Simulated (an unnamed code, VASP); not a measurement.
## Two plane-wave programs on Sb

INCAR

```
SYSTEM = Sb
PREC = Accurate
ENCUT = 400
EDIFF = 1E-6
ISMEAR = 0
SIGMA = 0.04
LREAL = .FALSE.
LASPH = .TRUE.
NELM = 120
ALGO = Normal
ISIF = 2
LWAVE = .FALSE.
LCHARG = .TRUE.
LDIPOL = .TRUE.
IDIPOL = 3
DIPOL = 0.5 0.5 0.311
GGA = PE
LELF = .TRUE.
LVHAR = .TRUE.
LVACPOTAV = .TRUE.
NBANDS = 22
GGA_COMPAT = .FALSE.
NELMDL = -8
```

KPOINTS

```
regular mesh
0
G
  12 12 1
  0 0 0
```

Contents of POSCAR:

```
Sb
1.0
    4.1005346957      0.0000000000      0.0000000000
   -2.0502673478      3.5511672155      0.0000000000
    0.0000000000      0.0000000000     26.8700000000
Sb
2
Direct
    0.3333333333      0.6666666667      0.2809404539
    0.6666666667      0.3333333333      0.3409888007
```

Input for the unnamed code:

```yaml
crystal:
  lattice:
    - [4.1005346815, 0.0, 0.0]
    - [-2.0502673407, 3.5511672032, 0.0]
    - [0.0, 0.0, 26.87]
  atoms:
    - { symbol: Sb, position: [0.3333333333, 0.6666666667, 0.2809404545] }
    - { symbol: Sb, position: [0.6666666667, 0.3333333333, 0.3409888015] }
basis:
  ecutwfc: 420
kpoints:
  mp_grid: { grid: [12, 12, 1] }
hamiltonian:
  xc: pbe
  pseudopotentials: { kind: paw, paw: { folder: soft_1 } }
scf:
  occupations: { method: gaussian, width: 0.04 }
  n_extra_bands: 6
  max_iter: 160
output:
  forces: true
  eigenvalues: true
  write_density: true
  write_potential: true
  elf: true
  volumetric_format: npy
efield:
  axis: 3
  dipole_correction: true
```

Alike in both runs: task single point; functional PBE; k mesh 12 × 12 × 1; occupations gaussian, width 0.04 eV; no spin polarisation.

|  | VASP | unnamed code |
| --- | --- | --- |
| version | VASP 6.6.1 | unnamed code |
| potentials or method | VASP PAW PBE potentials, release 64 (Sb_d_GW) | scalar-relativistic, plane waves, PAW |
| plane-wave cutoff (eV) | 400 | 420 |
| valence electrons in the cell | 30 | 30 |

```tsv
	VASP	unnamed code	unnamed code less VASP
gap on the k mesh at the Fermi level (eV)	1.34	1.34	-0.002
least direct gap on the mesh (eV)	1.64	1.64	+0.002
rms of the force components (eV/Å)	0.146	0.149	+0.0024
```

Atom by atom the forces differ by 0.002 eV/Å (rms over components). With one functional, cell and mesh, what is left measures potentials, basis and numerics.

Spin-orbit coupling is off throughout.

Run times:

|  | unnamed code | VASP |
| --- | --- | --- |
| wall time | 8.2 s | not given |
| run on | 8 threads | 1 core |
| processor | AMD EPYC (Zen 3) | Intel Xeon Platinum 8375C (Ice Lake) |
| launch command | `dft run input.yaml --threads 8 --pin off --max-ram 22528MiB --backend cpu --events-out ev --progress --plain --runs-dir out` | `mpirun -np 1 vasp_std > vasp.out` |

Each run was timed once on a shared host, so it is rough. A time includes anything else that the run computed. The unnamed code was a development build. These times show the scale of the cost.
